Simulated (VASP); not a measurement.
# BPt16 (a cell with a defect) in VASP: single point with PBE

Aim: the single point of BPt16 (a cell with a defect) with PBE.

Program: VASP 6.6.1. These are calculated values, not measurements. Logs are shortened: lines on timing, memory, paths and dates and some standing lists are left out, and cuts for length are marked.

**1. The cell of the first run**

The cell holds a defect, 17 atoms: a = 6.875 Å, b = 6.875 Å, c = 6.875 Å, α = 109.47°, β = 109.47°, γ = 109.47°.

**2. Single point, PBE**

INCAR

```
SYSTEM = BPt16
PREC     = Accurate       ! precision mode
ENCUT    = 420            ! plane-wave cutoff, eV
EDIFF    = 1E-6           ! SCF threshold, eV
ISMEAR   = 1              ! smearing method
SIGMA    = 0.1            ! smearing width, eV
LREAL    = .FALSE.        ! projectors in reciprocal space
LASPH    = .TRUE.         ! aspherical terms in the spheres
NELM     = 120            ! most SCF steps
ALGO     = Normal         ! electronic algorithm
ISIF     = 2              ! what is computed and relaxed
LWAVE    = .FALSE.        ! write WAVECAR
LCHARG   = .TRUE.         ! write CHGCAR
GGA      = PE             ! functional
LELF     = .TRUE.         ! ELF
LVHAR    = .TRUE.       
NBANDS   = 96             ! bands
GGA_COMPAT= .FALSE.
```

KPOINTS

```
regular mesh
0
G
  3 3 3
  0 0 0
```

POSCAR

```
BPt16
1.0
   -3.9695467000      3.9695467000      3.9695467000
    3.9695467000     -3.9695467000      3.9695467000
    3.9695467000      3.9695467000     -3.9695467000
Pt B
16 1
Direct
   -0.0205344605     -0.0239997177     -0.0241260545
    0.0123360433      0.2460002549      0.7493324112
   -0.0104684497      0.4997231800      0.4994516124
    0.0123354135      0.7491486370      0.2454246224
    0.2490474542      0.0090405789      0.7491435987
    0.2473611156      0.2436734149      0.4890894721
    0.2478514738      0.4893258971      0.2439888162
    0.2489247702      0.7491265942      0.0087152269
    0.5028838683     -0.0145854185      0.4992042290
    0.4929501144      0.2436611969      0.2434565136
    0.5029064150      0.4994550133     -0.0147045757
    0.4617063707      0.7554038853      0.7552736437
    0.7531654685      0.0093144137      0.2459090606
    0.7533086838      0.2462965104      0.0088515145
    0.7574032320      0.4574720081      0.7534661325
    0.7581191827      0.7544006221      0.4572562404
    0.6440860111      0.6413243608      0.6405168379
```

Potentials or basis: VASP PAW PBE potentials, release 64 (Pt, B).

On the command line:

```sh
$ cat potpaw_PBE.64/Pt/POTCAR potpaw_PBE.64/B/POTCAR > POTCAR
$ mpirun -np 1 vasp_std > vasp.out
```

OUTCAR:

```text
SYSTEM = BPt16
   PREC = Accurate
   ENCUT = 420
   EDIFF = 1E-6
   ISMEAR = 1
   LREAL = .FALSE.
   LASPH = .TRUE.
   NELM = 120
   ISIF = 2
   GGA = PE

 ion  position               nearest neighbor table
   1  0.979  0.976  0.976-  17 2.30   5 2.79   8 2.79  13 2.79   4 2.79  14 2.79   2 2.79   6 2.88
                             7 2.88  10 2.88  12 2.92  15 2.93  16 2.93
   2  0.012  0.246  0.749-  15 2.63   5 2.66  11 2.76  16 2.78   7 2.78   6 2.78   1 2.79   8 2.83
                            13 2.83   3 2.83   9 2.86  14 2.91
   3  0.990  0.500  0.499-  12 2.66  15 2.75  16 2.75  13 2.75  14 2.76  10 2.79   4 2.83   2 2.83
                             8 2.86   5 2.86   7 2.89   6 2.89
   4  0.012  0.749  0.245-  16 2.62   8 2.66   9 2.76   6 2.78  15 2.78   7 2.78   1 2.79  14 2.83
                             5 2.83   3 2.83  11 2.86  13 2.92
   5  0.249  0.009  0.749-  12 2.62   2 2.66  11 2.75  16 2.77  10 2.78   6 2.78   1 2.79   4 2.83
                             9 2.83  14 2.83   3 2.86   8 2.92
   6  0.247  0.244  0.489-  17 2.69   7 2.75  10 2.76  13 2.78   4 2.78   5 2.78   2 2.78  11 2.79
                            15 2.88   1 2.88   9 2.89   3 2.89  12 2.89
   7  0.248  0.489  0.244-  17 2.68   6 2.75  10 2.76  14 2.78   2 2.78   8 2.78   4 2.78   9 2.79
                            16 2.88   1 2.88  11 2.89   3 2.89  12 2.89
   8  0.249  0.749  0.009-  12 2.62   4 2.66   9 2.76  15 2.78  10 2.78   7 2.78   1 2.79   2 2.83
                            11 2.83  13 2.83   3 2.86   5 2.92
   9  0.503  0.985  0.499-  15 2.65  12 2.75  16 2.75   8 2.76   4 2.76   7 2.79  13 2.83   5 2.83
                             2 2.86  14 2.86   6 2.89  10 2.89
  10  0.493  0.244  0.243-  17 2.69   7 2.76   6 2.76   5 2.78   8 2.78  13 2.78  14 2.78   3 2.79
                            15 2.88   1 2.88  16 2.88  11 2.89   9 2.89
  11  0.503  0.499  0.985-  16 2.65  12 2.75  15 2.75   5 2.75   2 2.76   6 2.79  14 2.83   8 2.83
                             4 2.86  13 2.86   7 2.89  10 2.89
  12  0.462  0.755  0.755-  17 1.93   8 2.62   5 2.62   3 2.66  11 2.75   9 2.75  13 2.77  14 2.77
                             7 2.89   6 2.89   1 2.92  15 3.33  16 3.34
  13  0.753  0.009  0.246-  16 2.62  14 2.66   3 2.75  12 2.77   6 2.78  10 2.78   1 2.79   2 2.83
                             9 2.83   8 2.83  11 2.86   4 2.92
  14  0.753  0.246  0.009-  15 2.63  13 2.66   3 2.76  12 2.77   7 2.78  10 2.78   1 2.79   4 2.83
                            11 2.83   5 2.83   9 2.86   2 2.91
  15  0.757  0.457  0.753-  17 1.93   2 2.63  14 2.63   9 2.65   3 2.75  11 2.75   8 2.78   4 2.78
                            10 2.88   6 2.88   1 2.93  16 3.33  12 3.33
  16  0.758  0.754  0.457-  17 1.93   4 2.62  13 2.62  11 2.65   3 2.75   9 2.75   5 2.77   2 2.78
                             7 2.88  10 2.88   1 2.93  15 3.33  12 3.34
  17  0.644  0.641  0.641-  16 1.93  12 1.93  15 1.93   1 2.30   7 2.68   6 2.69  10 2.69

  LATTYP: Found a body centered cubic cell.
 ALAT       =     7.9390934000

  Lattice vectors:

 A1 = (  -3.9695467000,   3.9695467000,   3.9695467000)
 A2 = (   3.9695467000,  -3.9695467000,   3.9695467000)
 A3 = (   3.9695467000,   3.9695467000,  -3.9695467000)

Analysis of symmetry for initial positions (statically):
=====================================================================
[... 164 lines left out ...]
  volume/ion in A,a.u.               =      14.72        99.32
  Fermi-wavevector in a.u.,A,eV,Ry     =   1.419198  2.681896 27.403823  2.014124
  Thomas-Fermi vector in A             =   2.540244
   LORBIT       =      0    0 simple, 1 ext, 2 COOP (PROOUT), +10 PAW based schemes
   GGA     = PE    functional components
   LHFCALC =     F    Hartree Fock is set to
   AEXX    =    0.0000 exact exchange contribution
   IVDW    =     0    specifies the selected vdW correction
   LEPSILON=     F    determine dielectric tensor
   LRPA    =     F    only Hartree local field effects (RPA)
 non-spin polarized calculation
 Methfessel and Paxton  Order N= 1 SIGMA  =   0.10
  energy-cutoff  :      420.00
  volume of cell :      250.20
 maximum number of plane-waves:      4897
 NGX is ok and might be reduce to    48

 number of electron     163.0000000 magnetization

 Free energy of the ion-electron system (eV)
  ---------------------------------------------------
  ext. energy  EPLUGINS =         0.00000000
  ---------------------------------------------------
  free energy    TOTEN  =      -103.15387440 eV

  energy without entropy =     -103.14341907  energy(sigma->0) =     -103.15038929

 E-fermi :  11.0357     XC(G=0): -13.3815

 val. band max:       11.0265765706   @ k =   0.0000   0.3333   0.3333
 cond. band min:      11.0513157071   @ k =   0.3333   0.0000   0.3333
 fundamental gap:      0.0247391365
 Fermi energy:        11.0356501790

 k-point     1 :       0.0000    0.0000    0.0000
  band No.  band energies     occupation
      1       0.2060      2.00000
      2       2.5416      2.00000
      3       3.6511      2.00000
      4       3.8707      2.00000
      5       3.8746      2.00000
      6       4.3492      2.00000
[... 1333 lines left out ...]
     92      14.5094      0.00000
     93      15.1551      0.00000
 [bands above 93 left out]

------------------------ aborting loop because EDIFF is reached ----------------------------------------

  FORCE on cell =-STRESS in cart. coord.  units (eV):
  Direction    XX          YY          ZZ          XY          YZ          ZX
  --------------------------------------------------------------------------------------
  -------------------------------------------------------------------------------------
  Total       19.4218450     19.3091698     19.3784090     -5.0896339     -5.0792020     -5.1347240
  in kB      124.3707713    123.6492386    124.0926223    -32.5922537    -32.5254511    -32.8809948
  external PRESSURE =     124.0375440 kB  Pullay stress =       0.0000000 kB

 VOLUME and BASIS-vectors are now :
 -----------------------------------------------------------------------------
  energy-cutoff  :      420.00
  volume of cell :      250.20
      direct lattice vectors                 reciprocal lattice vectors
    -3.969546700  3.969546700  3.969546700     0.000000000  0.125958967  0.125958967
     3.969546700 -3.969546700  3.969546700     0.125958967  0.000000000  0.125958967
     3.969546700  3.969546700 -3.969546700     0.125958967  0.125958967  0.000000000

 POSITION                                       TOTAL-FORCE (eV/Angst)
 -----------------------------------------------------------------------------------
      3.86002      3.88753      3.88854        -0.000314      0.004157      0.007302
      3.90205      2.04697     -1.94903        -0.006988      0.008052     -0.002194
      0.03828      3.92691      3.92907         0.000700      0.007473      0.007650
      3.89904     -1.95059      2.04852        -0.006763     -0.001456      0.009092
      2.02104      3.92648     -1.94927         0.000926      0.009093      0.005750
      1.92682      1.95610      0.00772         0.004020     -0.005369      0.000512
[... 9 lines left out ...]
      1.80034      1.82986      4.18892        -0.036372     -0.060449      0.113946
      2.53160      2.55352      2.55993        -0.021833     -0.020262     -0.031196
 -----------------------------------------------------------------------------------
    total drift:                                0.000167      0.000102      0.000087

  FREE ENERGIE OF THE ION-ELECTRON SYSTEM (eV)
  ---------------------------------------------------
  free  energy   TOTEN  =      -103.1538744024 eV

  energy  without entropy=     -103.1434190684  energy(sigma->0) =     -103.15038929
```

OSZICAR:

```text
N       E                     dE             d eps       ncg     rms          rms(c)
DAV:   1     0.967382654955E+03    0.96738E+03   -0.72780E+04  2688   0.138E+03
DAV:   2    -0.619487998345E+02   -0.10293E+04   -0.97939E+03  2936   0.329E+02
DAV:   3    -0.109559214295E+03   -0.47610E+02   -0.44376E+02  3176   0.627E+01
DAV:   4    -0.110668806280E+03   -0.11096E+01   -0.10988E+01  3016   0.962E+00
DAV:   5    -0.110695357753E+03   -0.26551E-01   -0.26506E-01  3144   0.132E+00    0.534E+01
DAV:   6    -0.103753312192E+03    0.69420E+01   -0.24838E+01  3088   0.175E+01    0.277E+01
DAV:   7    -0.104351041799E+03   -0.59773E+00   -0.92074E+00  2856   0.150E+01    0.159E+01
DAV:   8    -0.103231132980E+03    0.11199E+01   -0.41061E+00  2840   0.137E+01    0.716E+00
DAV:   9    -0.103309076307E+03   -0.77943E-01   -0.12322E+00  2864   0.548E+00    0.441E+00
DAV:  10    -0.103157815468E+03    0.15126E+00   -0.40743E-01  2832   0.378E+00    0.889E-01
DAV:  11    -0.103155223011E+03    0.25925E-02   -0.48086E-02  3000   0.850E-01    0.446E-01
DAV:  12    -0.103154150329E+03    0.10727E-02   -0.51510E-03  2896   0.409E-01    0.248E-01
DAV:  13    -0.103153941339E+03    0.20899E-03   -0.12816E-03  2856   0.197E-01    0.217E-01
DAV:  14    -0.103153947551E+03   -0.62125E-05   -0.59916E-04  2952   0.130E-01    0.141E-01
DAV:  15    -0.103153889075E+03    0.58476E-04   -0.33015E-04  2840   0.105E-01    0.453E-02
DAV:  16    -0.103153876302E+03    0.12773E-04   -0.50359E-05  2928   0.389E-02    0.160E-02
DAV:  17    -0.103153874016E+03    0.22862E-05   -0.75300E-06  2880   0.144E-02    0.765E-03
DAV:  18    -0.103153874402E+03   -0.38659E-06   -0.13849E-06  1456   0.548E-03
   1 F= -.10315387E+03 E0= -.10315039E+03  d E =-.104553E-01
```

Wall time 10 min (1 thread of Oxide Virtual Turin-like, shared host); peak memory 0.36 GiB.

What came out:

* Free energy: -103.1539 eV
* Pressure: 12.4 GPa
* Largest force: 0.137 eV/Å
* Band gap on the k mesh: zero (an odd number of electrons rules out a gap without spin polarisation)

Forces on the atoms (eV/Å):
```
Pt   0.000  0.004  0.007
Pt  -0.007  0.008 -0.002
Pt   0.001  0.007  0.008
Pt  -0.007 -0.001  0.009
Pt   0.001  0.009  0.006
Pt   0.004 -0.005  0.001
Pt   0.004 -0.005 -0.005
Pt   0.002  0.005  0.008
Pt   0.002  0.007  0.000
Pt  -0.009 -0.007 -0.006
Pt   0.002  0.000  0.006
Pt   0.102 -0.062 -0.055
Pt   0.000 -0.003  0.003
Pt   0.001  0.004 -0.005
Pt  -0.037  0.119 -0.057
Pt  -0.036 -0.060  0.114
B   -0.022 -0.020 -0.031
```

Caveat: the k points lie up to 0.37 Å⁻¹ apart, too coarse for converged energies and pressures of a metal; spin-orbit coupling is left out, which moves the levels of the heavy elements.

The gap in the log of VASP goes by the Fermi energy; the results here count the filled bands.